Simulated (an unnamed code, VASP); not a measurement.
One calculation of B3F2, two programs

INCAR

```
SYSTEM = B3F2
PREC = Accurate
ENCUT = 600
EDIFF = 1E-7
ISMEAR = 0
SIGMA = 0.1
LREAL = .False.
LASPH = .True.
NELM = 60
ALGO = Normal
ISIF = 3
LWAVE = .False.
LCHARG = .False.
GGA = PE
IBRION = 2
NSW = 100
EDIFFG = -0.01
```

File KPOINTS:

```
regular mesh
0
Gamma
  18 18 4
  0 0 0
```

The input POSCAR:

```
B3F2
1.0
    2.6459977723      0.0000000000      0.0000000000
   -1.3229988862      2.2915012892      0.0000000000
    0.0000000000      0.0000000000      9.0597039479
B F
3 2
Direct
    0.0000000000      0.0000000000      0.0000000000
    0.3333333333      0.6666666667      0.4486340692
    0.6666666667      0.3333333333      0.5513659308
    0.3333333333      0.6666666667      0.3005178926
    0.6666666667      0.3333333333      0.6994821074
```

Input for the unnamed code:

```yaml
crystal:
  lattice:
    - [2.6459977723, 0.0, 0.0]
    - [-1.3229988862, 2.2915012892, 0.0]
    - [0.0, 0.0, 9.0597039479]
  atoms:
    - { symbol: B, position: [0.0, 0.0, 0.0] }
    - { symbol: B, position: [0.3333333333, 0.6666666667, 0.4486340692] }
    - { symbol: B, position: [0.6666666667, 0.3333333333, 0.5513659308] }
    - { symbol: F, position: [0.3333333333, 0.6666666667, 0.3005178926] }
    - { symbol: F, position: [0.6666666667, 0.3333333333, 0.6994821074] }
basis:
  ecutwfc: 420
kpoints:
  mp_grid: { grid: [18, 18, 4] }
hamiltonian:
  xc: pbe
scf:
  occupations: { method: gaussian, width: 0.1 }
output:
  forces: true
  stress: true
  eigenvalues: true
  write_density: true
  write_potential: true
  elf: true
  volumetric_format: npy
relax:
  adjacent_minimum: "off"
  f_tol: 0.01
  max_steps: 80
  cell: { stress_tol: 0.05 }
```

Alike in both runs: task relaxation of cell and atoms; functional PBE; k mesh 18 × 18 × 4; occupations gaussian, width 0.1 eV; no spin polarisation.

|  | VASP | unnamed code |
| --- | --- | --- |
| version | VASP 6.6.1 | unnamed code |
| potentials or method | VASP PAW PBE potentials, release 64 (B, F) | scalar-relativistic, plane waves, PAW |
| plane-wave cutoff (eV) | 600 | 420 |
| valence electrons in the cell | 23 | 23 |

|  | VASP | unnamed code | unnamed code less VASP |
| --- | --- | --- | --- |
| gap on the k mesh at the Fermi level, each at its own relaxed structure (eV) | none | none | - |
| relaxed volume (Å³/atom) | 11.68 | 12.48 | +0.799 |
| relaxed length of the cell vector where the two differ most in proportion (Å) | 10.317 | 11.001 | +0.6835 |

A gap of «none» marks a metal or a gap that the smearing closes. One of these differences is far larger than is usual between the two programs; its cause wasn't traced.

Run times:

- unnamed code: 222 s of wall time on 1 thread of an Arm Neoverse V1, started by `dft run input.yaml --threads 1 --pin off --max-ram 2560MiB --backend cpu --events-out ev --progress --plain --runs-dir out`.

Each run was timed once on a host shared with other jobs, which can slow it. The unnamed code's time covers its whole relaxation, of 26 steps. The unnamed code was a development build. These times show the scale of the cost.
